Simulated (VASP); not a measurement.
## KReSe2: single point with PBE

KReSe2:

```xyz
4
Lattice="2.0035 1.1567 7.2733 -2.0035 1.1567 7.2733 0.0000 -2.3134 7.2733" Properties=species:S:1:pos:R:3 pbc="T T T"
K     0.0000    0.0000   10.9100
Re    0.0000    0.0000    0.0000
Se    0.0000    0.0000    5.8194
Se    0.0000    0.0000   16.0006
```

* Program: VASP 6.6.1
* Task: single point
* Functional: PBE
* Potentials or basis: VASP PAW PBE potentials, release 64 (K_sv, Re, Se)
* Cutoff: 520 eV
* k mesh: 8 × 8 × 8
* Occupations: fermi-dirac, width 0.05 eV
* Spin: no spin polarisation

The pressure is -7.8 GPa and the largest force is 2.054 eV/Å. The band gap on the k mesh is zero (bands 14 and 15 overlap by 0.54 eV).

Forces on the atoms (eV/Å):
```
K    0.000  0.000  0.000
Re   0.000  0.000  0.000
Se   0.000  0.000  2.054
Se   0.000  0.000 -2.054
```

Stress tensor (GPa, compression positive):
```
-7.85  0.00  0.00
 0.00 -7.85  0.00
 0.00  0.00 -7.61
```

Levels at points of the mesh, in eV from the Fermi level:
| k point | band 11 | band 12 | band 13 | band 14 | band 15 | band 16 | band 17 | band 18 |
| --- | --- | --- | --- | --- | --- | --- | --- | --- |
| (0.00, 0.00, 0.00) | -1.31 | -1.31 | -0.86 | -0.86 | -0.48 | 1.66 | 2.01 | 2.01 |
| (0.50, 0.00, 0.00) | -2.89 | -2.59 | -1.02 | -0.12 | -0.10 | 2.17 | 2.28 | 3.27 |
| (0.50, 0.50, 0.00) | -2.49 | -2.45 | -1.18 | -0.12 | -0.10 | 2.08 | 2.23 | 2.73 |
| (0.50, 0.50, 0.50) | -1.46 | -1.46 | -0.85 | -0.85 | -0.42 | 2.37 | 2.37 | 3.25 |

Wall time 20 min on 1 thread of Intel Xeon 8259CL (shared host), peak memory 0.58 GiB.

Caveat: the cell stands under tension; spin-orbit coupling is left out, which moves the levels of the heavy elements; forces of over 1 eV/Å act on the atoms, so gaps and moduli don't describe the material at rest.
